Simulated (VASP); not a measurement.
# AlN in VASP: further runs, part 2 of 2

VASP 6.6.1. The steps go on from the part before.

### Step 4. Single point, PBE+D3(BJ)

This run uses another cell than the first one.

The input, INCAR:

```
SYSTEM = AlN
  PREC = Accurate
  ENCUT = 520
  EDIFF = 1E-6
  ISMEAR = 0
  SIGMA = 0.02
  LREAL = .False.
  LASPH = .True.
  NELM = 120
  ALGO = Normal
  ISIF = 2
  LWAVE = .False.
  LCHARG = .True.
  LDIPOL = .True.
  IDIPOL = 3
  DIPOL = 0.5 0.5 0.500
  GGA = PE
  IVDW = 12
  LELF = .True.
  LVHAR = .True.
  LVACPOTAV = .True.
  NBANDS = 11
  GGA_COMPAT = .False.
  NELMDL = -8
```

The input, KPOINTS:

```
regular mesh
0
Gamma
  9 9 1
  0 0 0
```

The input, POSCAR:

```
AlN
1.0
    3.1270000000      0.0000000000      0.0000000000
   -1.5635000000      2.7080614376      0.0000000000
    0.0000000000      0.0000000000     28.0000000000
Al N
1 1
Direct
    0.3333333333      0.6666666667      0.5127500000
    0.6666666667      0.3333333333      0.4872500000
```

Potentials or basis: VASP PAW PBE potentials, release 64 (Al, N).

On the command line:

```console
cat potpaw_PBE.64/Al/POTCAR potpaw_PBE.64/N/POTCAR > POTCAR
mpirun -np 1 vasp_std > vasp.out
```

OUTCAR:

```text
SYSTEM = AlN
   PREC = Accurate
   ENCUT = 520
   EDIFF = 1E-6
   ISMEAR = 0
   LREAL = .False.
   LASPH = .True.
   NELM = 120
   ISIF = 2
   GGA = PE
   IVDW = 12
   NELMDL = -8
 IVDW          = 12

 ion  position               nearest neighbor table
   1  0.333  0.667  0.513-   2 1.94   2 1.94   2 1.94
   2  0.667  0.333  0.487-   1 1.94   1 1.94   1 1.94

  LATTYP: Found a hexagonal cell.
 ALAT       =     3.1270000000
 C/A-ratio  =     8.9542692677

  Lattice vectors:

 A1 = (   3.1270000000,   0.0000000000,   0.0000000000)
 A2 = (  -1.5635000000,   2.7080614376,   0.0000000000)
 A3 = (   0.0000000000,   0.0000000000,  28.0000000000)

Analysis of symmetry for initial positions (statically):
=====================================================================
 Subroutine PRICEL returns:
 Original cell was already a primitive cell.

 Routine SETGRP: Setting up the symmetry group for a
 hexagonal supercell.

 Subroutine GETGRP returns: Found  6 space group operations
 (whereof  6 operations were pure point group operations)
 out of a pool of 24 trial point group operations.

The static configuration has the point symmetry C_3v.

Analysis of symmetry for dynamics (positions and initial velocities):
=====================================================================
 Subroutine PRICEL returns:
 Original cell was already a primitive cell.

 Routine SETGRP: Setting up the symmetry group for a
 hexagonal supercell.

 Subroutine GETGRP returns: Found  6 space group operations
 (whereof  6 operations were pure point group operations)
 out of a pool of 24 trial point group operations.

The dynamic configuration has the point symmetry C_3v.

 Subroutine INISYM returns: Found  6 space group operations
 (whereof  6 operations are pure point group operations),
 and found     1 'primitive' translations

----------------------------------------------------------------------------------------

                                     Primitive cell

  volume of cell :     237.1070

  direct lattice vectors                    reciprocal lattice vectors
     3.127000000  0.000000000  0.000000000     0.319795331  0.184633920  0.000000000
    -1.563500000  2.708061438  0.000000000     0.000000000  0.369267841  0.000000000
     0.000000000  0.000000000 28.000000000     0.000000000  0.000000000  0.035714286

  length of vectors
     3.127000000  3.127000000 28.000000000     0.369267841  0.369267841  0.035714286

  position of ions in fractional coordinates (direct lattice)
     0.333333333  0.666666667  0.512750000
     0.666666667  0.333333333  0.487250000

  ion indices of the primitive-cell ions
   primitive index   ion index
                 1           1
                 2           2

----------------------------------------------------------------------------------------

 KPOINTS: regular mesh

Automatic generation of k-mesh.
 Grid dimensions read from file:
 generate k-points for:    9    9    1

 Generating k-lattice:

  Cartesian coordinates                     Fractional coordinates (reciprocal lattice)
     0.035532815  0.020514880  0.000000000     0.111111111  0.000000000  0.000000000
     0.000000000  0.041029760  0.000000000     0.000000000  0.111111111  0.000000000
     0.000000000  0.000000000  0.035714286     0.000000000  0.000000000  1.000000000

  Length of vectors
[... 26 lines left out ...]
   total plane-waves  NPLWV = 120960
   dimension x,y,z NGX =    24 NGY =   24 NGZ =  210
   dimension x,y,z NGXF=    48 NGYF=   48 NGZF=  420
   ions per type =               1   1
   NGX,Y,Z   is equivalent  to a cutoff of  12.76, 12.76, 12.47 a.u.
   NGXF,Y,Z  is equivalent  to a cutoff of  25.52, 25.52, 24.94 a.u.
 SYSTEM =  AlN
   PREC   = accura    normal or accurate (medium, high low for compatibility)
   ISTART =      0    job   : 0-new  1-cont  2-samecut
   ICHARG =      2    charge: 1-file 2-atom 10-const
   ISPIN  =      1    spin polarized calculation?
   LNONCOLLINEAR =      F non collinear calculations
   LSORBIT =      F    spin-orbit coupling
   LASPH  =      T    aspherical Exc in radial PAW
   ENCUT  =  520.0 eV  38.22 Ry    6.18 a.u.   5.81  5.81 52.06*2*pi/ulx,y,z
   NELM   =    120;   NELMIN=  2; NELMDL= -8     # of ELM steps
   EDIFF  = 0.1E-05   stopping-criterion for ELM
   LREAL  =      F    real-space projection
   EDIFFG = 0.1E-04   stopping-criterion for IOM
   NSW    =      0    number of steps for IOM
   IBRION =     -1    ionic relax: 0-MD 1-quasi-New 2-CG
   NFREE  =      0    steps in history (QN), initial steepest desc. (CG)
   ISIF   =      2    stress and relaxation
   ISYM   =      2    0-nonsym 1-usesym 2-fastsym
   POTIM  = 0.5000    time-step for ionic-motion
   TEBEG  =    0.0;   TEEND  =   0.0 temperature during run
   PSTRESS=    0.0 pullay stress
   NELECT =       8.0000    total number of electrons
   NUPDOWN=      -1.0000    fix difference up-down
   EMIN   =  10.00;   EMAX   =-10.00  energy-range for DOS
   EFERMI =   0.00;   METHOD = LEGACY
   ISMEAR =     0;   SIGMA  =   0.02  broadening in eV -4-tet -1-fermi 0-gaus
   EFERMI_NEDOS =   21; number of points for ismear=-14 and -15
   IALGO  =     38    algorithm
   IMIX   =      4    mixing-type and parameters
     AMIX     =   0.40;   BMIX     =  1.00
     AMIX_MAG =   1.60;   BMIX_MAG =  1.00
  volume/ion in A,a.u.               =     118.55       800.04
  Fermi-wavevector in a.u.,A,eV,Ry     =   0.529001  0.999667  3.807486  0.279842
  Thomas-Fermi vector in A             =   1.550894
   LORBIT       =      0    0 simple, 1 ext, 2 COOP (PROOUT), +10 PAW based schemes
   GGA     = PE    functional components
   LHFCALC =     F    Hartree Fock is set to
   AEXX    =    0.0000 exact exchange contribution
   IVDW    =    12    specifies the selected vdW correction
   LEPSILON=     F    determine dielectric tensor
   LRPA    =     F    only Hartree local field effects (RPA)
 non-spin polarized calculation
 Gauss-broadening in eV      SIGMA  =   0.02
  energy-cutoff  :      520.00
  volume of cell :      237.11
 maximum number of plane-waves:      6430
 NGX is ok and might be reduce to    24
   NGX = 11   NGY = 11   NGZ =105

 number of electron       7.9999999 magnetization

 dipolmoment           0.000000      0.000000     -0.177248 electrons x Angstroem

 Free energy of the ion-electron system (eV)
  ---------------------------------------------------
  ext. energy  EPLUGINS =         0.00000000
  ---------------------------------------------------
  free energy    TOTEN  =       -12.35411248 eV

  energy without entropy =      -12.35411248  energy(sigma->0) =      -12.35411248

 E-fermi :  -4.2458     XC(G=0):  -1.6012

 val. band max:       -4.3466136147   @ k =   0.0000   0.0000   0.0000
 cond. band min:      -3.4365701692   @ k =   0.0000   0.0000   0.0000
 fundamental gap:      0.9100434456
 Fermi energy:        -4.2457858638

 k-point     1 :       0.0000    0.0000    0.0000
  band No.  band energies     occupation
      1     -17.8659      2.00000
      2      -7.8756      2.00000
      3      -4.3466      2.00000
      4      -4.3466      2.00000
      5      -3.4366      0.00000
      6      -0.9074      0.00000
      7      -0.3707      0.00000
      8       0.5622      0.00000
      9       1.7004      0.00000
     10       2.6116      0.00000
     11       2.9466      0.00000
[... 141 lines left out ...]
 k-point    12 :       0.3333    0.3333    0.0000
  band No.  band energies     occupation
      1     -16.3454      2.00000
      2      -7.8147      2.00000
      3      -7.4784      2.00000
      4      -4.8742      2.00000
      5      -1.2060      0.00000
      6       0.2943      0.00000
      7       2.4394      0.00000
      8       5.5271      0.00000
      9       5.6016      0.00000
     10       5.9344      0.00000
     11       6.3154      0.00000

------------------------ aborting loop because EDIFF is reached ----------------------------------------

 Edisp (eV)   -0.18184

 E8    (eV) :    -0.0749

  FORCE on cell =-STRESS in cart. coord.  units (eV):
  Direction    XX          YY          ZZ          XY          YZ          ZX
  --------------------------------------------------------------------------------------
  -------------------------------------------------------------------------------------
  Total      -1.79151    -1.79151    -3.12791     0.00000    -0.00000     0.00000
  in kB     -12.10554   -12.10554   -21.13587     0.00000    -0.00000     0.00000
  external pressure =      -15.12 kB  Pullay stress =        0.00 kB

 VOLUME and BASIS-vectors are now :
 -----------------------------------------------------------------------------
  energy-cutoff  :      520.00
  volume of cell :      237.11
      direct lattice vectors                 reciprocal lattice vectors
     3.127000000  0.000000000  0.000000000     0.319795331  0.184633920  0.000000000
    -1.563500000  2.708061438  0.000000000     0.000000000  0.369267841  0.000000000
     0.000000000  0.000000000 28.000000000     0.000000000  0.000000000  0.035714286

 POSITION                                       TOTAL-FORCE (eV/Angst)
 -----------------------------------------------------------------------------------
     -0.00000      1.80537     14.35700         0.000000      0.000000     -4.381228
      1.56350      0.90269     13.64300        -0.000000      0.000000      4.381228
 -----------------------------------------------------------------------------------
    total drift:                               -0.000000      0.000000      0.000069

  FREE ENERGIE OF THE ION-ELECTRON SYSTEM (eV)
  ---------------------------------------------------
  free  energy   TOTEN  =       -12.5359532179 eV

  energy  without entropy=      -12.5359532179  energy(sigma->0) =      -12.53595322

 vacuum level on the upper side and lower side of the slab        -0.833         2.955
```

It took 63 s on 1 thread of Intel Xeon 8481C, shared host; peak memory 0.34 GiB.

What came out:

| Quantity | Value |
| --- | --- |
| Free energy | -12.5360 eV |
| Largest force | 4.381 eV/Å |
| Band gap on the k mesh | 0.91 eV |
| Dispersion energy per atom | -0.091 eV |

Forces on the atoms (eV/Å):
```
Al   0.000  0.000 -4.381
N    0.000  0.000  4.381
```

Levels at points of the mesh, in eV from the valence-band top:
```tsv
k point	band 2	band 3	band 4	band 5	band 6	band 7
(0.00, 0.00, 0.00)	-3.53	0.00	0.00	0.91	3.44	3.98
```

### Step 5. Single point, PBE+D3(BJ)

This run uses another cell than the first one.

The input, INCAR:

```
SYSTEM = AlN
  ALGO = Normal
  DIPOL = 0.5 0.5 0.500
  EDIFF = 1E-6
  ENCUT = 520
  GGA = PE
  GGA_COMPAT = .False.
  IDIPOL = 3
  ISIF = 2
  ISMEAR = 0
  IVDW = 12
  LASPH = .True.
  LCHARG = .False.
  LDIPOL = .True.
  LREAL = .False.
  LWAVE = .False.
  NBANDS = 11
  NELM = 120
  NELMDL = -8
  PREC = Accurate
  SIGMA = 0.02
```

The input, KPOINTS:

```
k-points
0
Gamma
  9 9 1
  0 0 0
```

The input, POSCAR:

```
AlN
1.0
    3.2780000000      0.0000000000      0.0000000000
   -1.6390000000      2.8388312736      0.0000000000
    0.0000000000      0.0000000000     28.0000000000
Al N
1 1
Direct
    0.3333333333      0.6666666667      0.5051071429
    0.6666666667      0.3333333333      0.4948928571
```

Potentials or basis: VASP PAW PBE potentials, release 64 (Al, N).

On the command line:

```console
cat potpaw_PBE.64/Al/POTCAR potpaw_PBE.64/N/POTCAR > POTCAR
mpirun -np 1 vasp_std > vasp.out
```

OUTCAR:

```text
SYSTEM = AlN
   EDIFF = 1E-6
   ENCUT = 520
   GGA = PE
   ISIF = 2
   ISMEAR = 0
   IVDW = 12
   LASPH = .True.
   LREAL = .False.
   NELM = 120
   NELMDL = -8
   PREC = Accurate
 IVDW          = 12

 ion  position               nearest neighbor table
   1  0.333  0.667  0.505-   2 1.91   2 1.91   2 1.91
   2  0.667  0.333  0.495-   1 1.91   1 1.91   1 1.91

  LATTYP: Found a hexagonal cell.
 ALAT       =     3.2780000000
 C/A-ratio  =     8.5417937767

  Lattice vectors:

 A1 = (   3.2780000000,   0.0000000000,   0.0000000000)
 A2 = (  -1.6390000000,   2.8388312736,   0.0000000000)
 A3 = (   0.0000000000,   0.0000000000,  28.0000000000)

Analysis of symmetry for initial positions (statically):
=====================================================================
 Subroutine PRICEL returns:
 Original cell was already a primitive cell.

 Routine SETGRP: Setting up the symmetry group for a
 hexagonal supercell.

 Subroutine GETGRP returns: Found  6 space group operations
 (whereof  6 operations were pure point group operations)
 out of a pool of 24 trial point group operations.

[... 166 lines left out ...]
      7       0.4320      0.00000
      8       1.1198      0.00000
      9       1.5653      0.00000
     10       2.1492      0.00000
     11       2.2169      0.00000
[... 141 lines left out ...]
 k-point    12 :       0.3333    0.3333    0.0000
  band No.  band energies     occupation
      1     -16.4363      2.00000
      2      -8.2450      2.00000
      3      -7.7191      2.00000
      4      -4.4665      2.00000
      5       0.1095      0.00000
      6       2.2456      0.00000
      7       3.6870      0.00000
      8       4.4618      0.00000
      9       5.2330      0.00000
     10       6.1193      0.00000
     11       6.1604      0.00000

------------------------ aborting loop because EDIFF is reached ----------------------------------------

 vacuum level on the upper side and lower side of the slab       (xc-potential included)        -0.855         0.836

 Edisp (eV)   -0.16638

 E8    (eV) :    -0.0687

  FORCE on cell =-STRESS in cart. coord.  units (eV):
  Direction    XX          YY          ZZ          XY          YZ          ZX
  --------------------------------------------------------------------------------------
  -------------------------------------------------------------------------------------
  Total      -4.74850    -4.74850    -0.51895     0.00000     0.00000    -0.00000
  in kB     -29.19848   -29.19848    -3.19100     0.00000     0.00000    -0.00000
  external pressure =      -20.53 kB  Pullay stress =        0.00 kB

 VOLUME and BASIS-vectors are now :
 -----------------------------------------------------------------------------
  energy-cutoff  :      520.00
  volume of cell :      260.56
      direct lattice vectors                 reciprocal lattice vectors
     3.278000000  0.000000000  0.000000000     0.305064063  0.176128819  0.000000000
    -1.639000000  2.838831274  0.000000000     0.000000000  0.352257638  0.000000000
     0.000000000  0.000000000 28.000000000     0.000000000  0.000000000  0.035714286

 POSITION                                       TOTAL-FORCE (eV/Angst)
 -----------------------------------------------------------------------------------
     -0.00000      1.89255     14.14300        -0.000000     -0.000000     -1.784983
      1.63900      0.94628     13.85700         0.000000      0.000000      1.784983
 -----------------------------------------------------------------------------------
    total drift:                                0.000000     -0.000000     -0.000026

  FREE ENERGIE OF THE ION-ELECTRON SYSTEM (eV)
  ---------------------------------------------------
  free  energy   TOTEN  =       -13.5526948172 eV

  energy  without entropy=      -13.5526948172  energy(sigma->0) =      -13.55269482

 vacuum level on the upper side and lower side of the slab         0.065         1.809
```

stdout:

```text
POSCAR found type information on POSCAR AlN
 POSCAR found :  2 types and       2 ions
 scaLAPACK will be used
 LDA part: xc-table for (Slater+PW92), standard interpolation
 POSCAR, INCAR and KPOINTS ok, starting setup
 FFT: planning ... GRIDC
 FFT: planning ... GRID_SOFT
 FFT: planning ... GRID
 WAVECAR not read
 entering main loop
```

Wall time 58 s (1 thread of Intel Xeon (Emerald Rapids), shared host); peak memory 0.34 GiB.

Results:

* Free energy: -13.5527 eV
* Largest force: 1.785 eV/Å
* Band gap on the k mesh: 2.09 eV (least direct gap 2.76 eV)
* Dispersion energy per atom: -0.083 eV

Forces in eV/Å, atoms in the order of the input:
```
Al   0.000  0.000 -1.785
N    0.000  0.000  1.785
```

### Step 6. The runs side by side

| cell | gap on the mesh (eV) | largest force (eV/Å) |
| --- | --- | --- |
| a = 2.926, b = 2.926, c = 28.000 Å, angles 90.0, 90.0, 120.0°, 2 atoms, atomic positions A | none | 5.03 |
| a = 3.027, b = 3.027, c = 28.000 Å, angles 90.0, 90.0, 120.0°, 2 atoms, atomic positions B | 1.38 | 3.14 |
| a = 3.127, b = 3.127, c = 28.000 Å, angles 90.0, 90.0, 120.0°, 2 atoms, atomic positions C | 0.91 | 4.38 |
| a = 3.278, b = 3.278, c = 28.000 Å, angles 90.0, 90.0, 120.0°, 2 atoms, atomic positions D | 2.09 | 1.78 |

Alike in all rows: task single point; level PBE+D3(BJ); potentials or basis VASP PAW PBE potentials, release 64 (Al, N); no spin polarisation; k mesh 9 × 9 × 1; cutoff (eV) 520; smearing gaussian 0.02 eV.

Absolute energies hang on the potentials; compare differences alone.

The gap in the log of VASP goes by the Fermi energy; the results here count the filled bands.